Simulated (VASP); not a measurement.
# Sr (P6_3/mmc) in VASP: further runs

Runs on Sr. Level: PBEsol. Tasks: single point, relaxation of cell and atoms.

Everything below comes from runs of VASP 6.6.1. Logs are shortened: lines on timing, memory, paths and dates and some standing lists are left out, and cuts for length are marked.

**1. The cell of the first run**

Symmetry: P6_3/mmc, No. 194, hexagonal system. The conventional cell has a = 3.302 Å, b = 3.302 Å, c = 5.392 Å, α = 90.00°, β = 90.00°, γ = 120.00°. Within 4.3 Å of Sr (site symmetry -6m2) lie 12 Sr at 3.30 Å.

This isn't the form of Sr at room conditions, which is fcc.

**2. Single point, PBEsol**

File INCAR:

```
SYSTEM = Sr
PREC = Accurate
ENCUT = 520
EDIFF = 1E-6
ISMEAR = 0
SIGMA = 0.1
LREAL = .False.
LASPH = .True.
NELM = 60
ALGO = Normal
ISIF = 2
LWAVE = .False.
LCHARG = .False.
GGA = PS
NBANDS = 17
```

File KPOINTS:

```
regular mesh
0
Gamma
  6 6 4
  0 0 0
```

File POSCAR:

```
Sr
1.0
    3.3015722709      0.0000000000      0.0000000000
   -1.6507861355      2.8592454591      0.0000000000
    0.0000000000      0.0000000000      5.3919889975
Sr
2
Direct
    0.3333333333      0.6666666667      0.2500000000
    0.6666666667      0.3333333333      0.7500000000
```

Potentials or basis: VASP PAW PBE potentials, release 64 (Sr_sv).

Launch:

```bash
$ cat potpaw_PBE.64/Sr_sv/POTCAR > POTCAR
$ mpirun -np 1 vasp_std > vasp.out
```

OUTCAR:

```text
SYSTEM = Sr
   PREC = Accurate
   ENCUT = 520
   EDIFF = 1E-6
   ISMEAR = 0
   LREAL = .False.
   LASPH = .True.
   NELM = 60
   ISIF = 2
   GGA = PS

 ion  position               nearest neighbor table
   1  0.333  0.667  0.250-   2 3.30   2 3.30   2 3.30   2 3.30   2 3.30   2 3.30   2 4.67   2 4.67
                             2 4.67   2 4.67   2 4.67   2 4.67
   2  0.667  0.333  0.750-   1 3.30   1 3.30   1 3.30   1 3.30   1 3.30   1 3.30   1 4.67   1 4.67
                             1 4.67   1 4.67   1 4.67   1 4.67

  LATTYP: Found a hexagonal cell.
 ALAT       =     3.3015722709
 C/A-ratio  =     1.6331579487

  Lattice vectors:

 A1 = (   3.3015722709,   0.0000000000,   0.0000000000)
 A2 = (  -1.6507861355,   2.8592454591,   0.0000000000)
 A3 = (   0.0000000000,   0.0000000000,   5.3919889975)

Analysis of symmetry for initial positions (statically):
=====================================================================
 Subroutine PRICEL returns:
 Original cell was already a primitive cell.

 Routine SETGRP: Setting up the symmetry group for a
 hexagonal supercell.

 Subroutine GETGRP returns: Found 24 space group operations
 (whereof 12 operations were pure point group operations)
 out of a pool of 24 trial point group operations.

The static configuration has the point symmetry D_3d.
 The point group associated with its full space group is D_6h.

Analysis of symmetry for dynamics (positions and initial velocities):
=====================================================================
 Subroutine PRICEL returns:
 Original cell was already a primitive cell.

 Routine SETGRP: Setting up the symmetry group for a
 hexagonal supercell.

 Subroutine GETGRP returns: Found 24 space group operations
 (whereof 12 operations were pure point group operations)
 out of a pool of 24 trial point group operations.

The dynamic configuration has the point symmetry D_3d.
 The point group associated with its full space group is D_6h.

 Subroutine INISYM returns: Found 24 space group operations
 (whereof 12 operations are pure point group operations),
 and found     1 'primitive' translations

----------------------------------------------------------------------------------------

                                     Primitive cell

  volume of cell :      50.9004

  direct lattice vectors                    reciprocal lattice vectors
     3.301572271  0.000000000  0.000000000     0.302885994  0.174871310  0.000000000
    -1.650786135  2.859245459  0.000000000     0.000000000  0.349742621  0.000000000
[... 82 lines left out ...]
   LREAL  =      F    real-space projection
   EDIFFG = 0.1E-04   stopping-criterion for IOM
   NSW    =      0    number of steps for IOM
   IBRION =     -1    ionic relax: 0-MD 1-quasi-New 2-CG
   NFREE  =      0    steps in history (QN), initial steepest desc. (CG)
   ISIF   =      2    stress and relaxation
   ISYM   =      2    0-nonsym 1-usesym 2-fastsym
   POTIM  = 0.5000    time-step for ionic-motion
   TEBEG  =    0.0;   TEEND  =   0.0 temperature during run
   PSTRESS=    0.0 pullay stress
   NELECT =      20.0000    total number of electrons
   NUPDOWN=      -1.0000    fix difference up-down
   EMIN   =  10.00;   EMAX   =-10.00  energy-range for DOS
   EFERMI =   0.00;   METHOD = LEGACY
   ISMEAR =     0;   SIGMA  =   0.10  broadening in eV -4-tet -1-fermi 0-gaus
   EFERMI_NEDOS =   21; number of points for ismear=-14 and -15
   IALGO  =     38    algorithm
   IMIX   =      4    mixing-type and parameters
     AMIX     =   0.40;   BMIX     =  1.00
     AMIX_MAG =   1.60;   BMIX_MAG =  1.00
  volume/ion in A,a.u.               =      25.45       171.75
  Fermi-wavevector in a.u.,A,eV,Ry     =   1.199070  2.265913 19.562022  1.437768
  Thomas-Fermi vector in A             =   2.334942
   LORBIT       =      0    0 simple, 1 ext, 2 COOP (PROOUT), +10 PAW based schemes
   GGA     = PS    functional components
   LHFCALC =     F    Hartree Fock is set to
   AEXX    =    0.0000 exact exchange contribution
   IVDW    =     0    specifies the selected vdW correction
   LEPSILON=     F    determine dielectric tensor
   LRPA    =     F    only Hartree local field effects (RPA)
 non-spin polarized calculation
 Gauss-broadening in eV      SIGMA  =   0.10
  energy-cutoff  :      520.00
  volume of cell :       50.90
 maximum number of plane-waves:      1398
 NGX is ok and might be reduce to    28
   NGX = 13   NGY = 13   NGZ = 21

 number of electron      20.0000000 magnetization

 Free energy of the ion-electron system (eV)
  ---------------------------------------------------
  ext. energy  EPLUGINS =         0.00000000
  ---------------------------------------------------
  free energy    TOTEN  =        -1.15246903 eV

  energy without entropy =       -1.14623788  energy(sigma->0) =       -1.14935345

 E-fermi :   4.8872     XC(G=0): -10.2951

 val. band max:        4.8630661123   @ k =   0.1667   0.1667   0.2500
 cond. band min:       5.0010026362   @ k =   0.3333   0.3333   0.5000
 fundamental gap:      0.1379365239
 Fermi energy:         4.8871843763

 k-point     1 :       0.0000    0.0000    0.0000
  band No.  band energies     occupation
      1     -30.7249      2.00000
      2     -30.3702      2.00000
      3     -13.8549      2.00000
      4     -11.9921      2.00000
      5     -11.9921      2.00000
      6     -11.7639      2.00000
[... 397 lines left out ...]
      4     -13.4158      2.00000
      5     -13.0007      2.00000
      6     -13.0007      2.00000
[... 9 lines left out ...]
     16       9.2554      0.00000
     17      12.4915      0.00000

------------------------ aborting loop because EDIFF is reached ----------------------------------------

  FORCE on cell =-STRESS in cart. coord.  units (eV):
  Direction    XX          YY          ZZ          XY          YZ          ZX
  --------------------------------------------------------------------------------------
  -------------------------------------------------------------------------------------
  Total        7.7229526      7.7229526      7.1783634     -0.0000000     -0.0000000      0.0000000
  in kB      243.0931410    243.0931410    225.9512656     -0.0000000     -0.0000000      0.0000000
  external PRESSURE =     237.3791825 kB  Pullay stress =       0.0000000 kB

 VOLUME and BASIS-vectors are now :
 -----------------------------------------------------------------------------
  energy-cutoff  :      520.00
  volume of cell :       50.90
      direct lattice vectors                 reciprocal lattice vectors
     3.301572271  0.000000000  0.000000000     0.302885994  0.174871310  0.000000000
    -1.650786135  2.859245459  0.000000000     0.000000000  0.349742621  0.000000000
     0.000000000  0.000000000  5.391988998     0.000000000  0.000000000  0.185460319

 POSITION                                       TOTAL-FORCE (eV/Angst)
 -----------------------------------------------------------------------------------
     -0.00000      1.90616      1.34800        -0.000000      0.000000      0.000000
      1.65079      0.95308      4.04399         0.000000     -0.000000      0.000000
 -----------------------------------------------------------------------------------
    total drift:                                0.000000     -0.000000      0.000000

  FREE ENERGIE OF THE ION-ELECTRON SYSTEM (eV)
  ---------------------------------------------------
  free  energy   TOTEN  =        -1.1524690287 eV

  energy  without entropy=       -1.1462378777  energy(sigma->0) =       -1.14935345
```

OSZICAR:

```text
N       E                     dE             d eps       ncg     rms          rms(c)
DAV:   1     0.105471519147E+03    0.10547E+03   -0.10266E+04   714   0.109E+03
DAV:   2     0.496146654858E+01   -0.10051E+03   -0.98506E+02   951   0.249E+02
DAV:   3    -0.119573017025E+01   -0.61572E+01   -0.60997E+01  1175   0.460E+01
DAV:   4    -0.128679823644E+01   -0.91068E-01   -0.91030E-01   903   0.489E+00
DAV:   5    -0.129053928630E+01   -0.37410E-02   -0.37410E-02  1012   0.546E-01    0.260E+01
DAV:   6    -0.118549534923E+01    0.10504E+00   -0.85160E-02  1181   0.162E+00    0.155E+01
DAV:   7    -0.115271490040E+01    0.32780E-01   -0.17120E-01  1245   0.194E+00    0.864E-01
DAV:   8    -0.115239258742E+01    0.32231E-03   -0.10125E-02   810   0.598E-01    0.349E-01
DAV:   9    -0.115248172383E+01   -0.89136E-04   -0.64065E-04  1082   0.176E-01    0.133E-01
DAV:  10    -0.115246878953E+01    0.12934E-04   -0.34139E-05  1040   0.340E-02    0.211E-02
DAV:  11    -0.115246902873E+01   -0.23920E-06   -0.80610E-07   607   0.691E-03
   1 F= -.11524690E+01 E0= -.11493535E+01  d E =-.623115E-02
```

stdout:

```text
POSCAR found type information on POSCAR Sr
 POSCAR found :  1 types and       2 ions
 scaLAPACK will be used
 -----------------------------------------------------------------------------
|                                                                             |
|                                                                             |
|     You enforced a specific xc type in the INCAR file but a different       |
|     I HOPE YOU KNOW WHAT YOU ARE DOING!                                     |
|                                                                             |
 -----------------------------------------------------------------------------

 LDA part: xc-table for (Slater+PW92), standard interpolation
 POSCAR, INCAR and KPOINTS ok, starting setup
 FFT: planning ... GRIDC
 FFT: planning ... GRID_SOFT
 FFT: planning ... GRID
 WAVECAR not read
 entering main loop
```

Run time: 10 s. Hardware: 1 thread of Intel Xeon 6975P-C (Granite Rapids), shared host; peak memory 0.17 GiB.

What came out:

| Quantity | Value |
| --- | --- |
| Free energy | -1.1525 eV |
| Pressure | 23.7 GPa |
| Band gap on the k mesh | zero (bands 10 and 11 overlap by 1.54 eV) |

Stress tensor (GPa, compression positive):
```
24.31  0.00  0.00
 0.00 24.31  0.00
 0.00  0.00 22.60
```

Caveat: the k points lie up to 0.37 Å⁻¹ apart, too coarse for converged energies and pressures of a metal; the PAW data sets were made with another functional, which shifts forces and pressure a little.

**3. Single point, PBEsol**

This run uses another cell than the first one, of 51.88 Å³/atom.

File INCAR:

```
SYSTEM = Sr
ALGO     = Normal         ! electronic algorithm
EDIFF    = 1E-6           ! SCF threshold, eV
ENCUT    = 520            ! plane-wave cutoff, eV
GGA      = PS             ! functional
ISIF     = 2              ! what is computed and relaxed
ISMEAR   = 0              ! smearing method
LASPH    = .True.         ! aspherical terms in the spheres
LCHARG   = .False.        ! write CHGCAR
LREAL    = .False.        ! projectors in reciprocal space
LWAVE    = .False.        ! write WAVECAR
NBANDS   = 17             ! bands
NELM     = 100            ! most SCF steps
PREC     = Accurate       ! precision mode
SIGMA    = 0.1            ! smearing width, eV
```

File KPOINTS:

```
k-points
0
Gamma
  6 6 4
  0 0 0
```

File POSCAR:

```
Sr
1.0
    4.1903548633      0.0000000000      0.0000000000
   -2.0951774317      3.6289537625      0.0000000000
    0.0000000000      0.0000000000      6.8236389971
Sr
2
Direct
    0.3333333333      0.6666666667      0.2500000000
    0.6666666667      0.3333333333      0.7500000000
```

Potentials or basis: VASP PAW PBE potentials, release 64 (Sr_sv).

Launch:

```bash
$ cat potpaw_PBE.64/Sr_sv/POTCAR > POTCAR
$ mpirun -np 1 vasp_std > vasp.out
```

OUTCAR:

```text
SYSTEM = Sr
   EDIFF = 1E-6
   ENCUT = 520
   GGA = PS
   ISIF = 2
   ISMEAR = 0
   LASPH = .True.
   LREAL = .False.
   NELM = 100
   PREC = Accurate

 ion  position               nearest neighbor table
   1  0.333  0.667  0.250-   2 4.18   2 4.18   2 4.18   2 4.18   2 4.18   2 4.18
   2  0.667  0.333  0.750-   1 4.18   1 4.18   1 4.18   1 4.18   1 4.18   1 4.18

  LATTYP: Found a hexagonal cell.
 ALAT       =     4.1903548633
 C/A-ratio  =     1.6284155447

  Lattice vectors:
[... 604 lines left out ...]

------------------------ aborting loop because EDIFF is reached ----------------------------------------

  FORCE on cell =-STRESS in cart. coord.  units (eV):
  Direction    XX          YY          ZZ          XY          YZ          ZX
  --------------------------------------------------------------------------------------
  -------------------------------------------------------------------------------------
  Total        0.1059874      0.1059874      0.0535067     -0.0000000     -0.0000000      0.0000000
  in kB        1.6365019      1.6365019      0.8261714     -0.0000000     -0.0000000      0.0000000
  external PRESSURE =       1.3663918 kB  Pullay stress =       0.0000000 kB

 VOLUME and BASIS-vectors are now :
 -----------------------------------------------------------------------------
  energy-cutoff  :      520.00
  volume of cell :      103.76
      direct lattice vectors                 reciprocal lattice vectors
     4.190354863  0.000000000  0.000000000     0.238643273  0.137780758  0.000000000
    -2.095177432  3.628953763  0.000000000     0.000000000  0.275561516  0.000000000
     0.000000000  0.000000000  6.823638997     0.000000000  0.000000000  0.146549371

 POSITION                                       TOTAL-FORCE (eV/Angst)
 -----------------------------------------------------------------------------------
     -0.00000      2.41930      1.70591        -0.000000      0.000000      0.000000
      2.09518      1.20965      5.11773         0.000000     -0.000000      0.000000
 -----------------------------------------------------------------------------------
    total drift:                                0.000000     -0.000000      0.000000

  FREE ENERGIE OF THE ION-ELECTRON SYSTEM (eV)
  ---------------------------------------------------
  free  energy   TOTEN  =        -3.6528691895 eV

  energy  without entropy=       -3.6322804711  energy(sigma->0) =       -3.64257483
```

OSZICAR:

```text
N       E                     dE             d eps       ncg     rms          rms(c)
DAV:   1     0.104169256699E+03    0.10417E+03   -0.95702E+03   714   0.101E+03
DAV:   2     0.451360598630E+01   -0.99656E+02   -0.98071E+02   946   0.226E+02
DAV:   3    -0.351856107558E+01   -0.80322E+01   -0.80081E+01  1297   0.465E+01
DAV:   4    -0.365729548686E+01   -0.13873E+00   -0.13851E+00   937   0.600E+00
DAV:   5    -0.366162601598E+01   -0.43305E-02   -0.43302E-02  1168   0.725E-01    0.173E+01
DAV:   6    -0.365578029935E+01    0.58457E-02   -0.12112E-02   898   0.113E+00    0.979E+00
DAV:   7    -0.365272025888E+01    0.30600E-02   -0.21993E-02   946   0.146E+00    0.374E-01
DAV:   8    -0.365281013462E+01   -0.89876E-04   -0.25270E-03  1160   0.248E-01    0.120E-01
DAV:   9    -0.365285328320E+01   -0.43149E-04   -0.92321E-05  1001   0.500E-02    0.459E-02
DAV:  10    -0.365286991114E+01   -0.16628E-04   -0.97653E-06   920   0.281E-02    0.146E-02
DAV:  11    -0.365286918952E+01    0.72162E-06   -0.37356E-07   638   0.433E-03
   1 F= -.36528692E+01 E0= -.36425748E+01  d E =-.205887E-01
```

stdout:

```text
POSCAR found type information on POSCAR Sr
 POSCAR found :  1 types and       2 ions
 scaLAPACK will be used
 -----------------------------------------------------------------------------
|                                                                             |
|                                                                             |
|     You enforced a specific xc type in the INCAR file but a different       |
|     I HOPE YOU KNOW WHAT YOU ARE DOING!                                     |
|                                                                             |
 -----------------------------------------------------------------------------

 LDA part: xc-table for (Slater+PW92), standard interpolation
 POSCAR, INCAR and KPOINTS ok, starting setup
 FFT: planning ... GRIDC
 FFT: planning ... GRID_SOFT
 FFT: planning ... GRID
 WAVECAR not read
 entering main loop
```

Wall time 14 s (1 thread of Intel Xeon 6975P-C (Granite Rapids), shared host); peak memory 0.22 GiB.

Results:

```
Free energy            : -3.6529 eV
Pressure               : 0.1 GPa
Band gap on the k mesh : zero (bands 10 and 11 overlap by 0.21 eV)
```

Caveat: the PAW data sets were made with another functional, which shifts forces and pressure a little.

(Part 1 of 2 ends here.)

The gap in the log of VASP goes by the Fermi energy; the results here count the filled bands.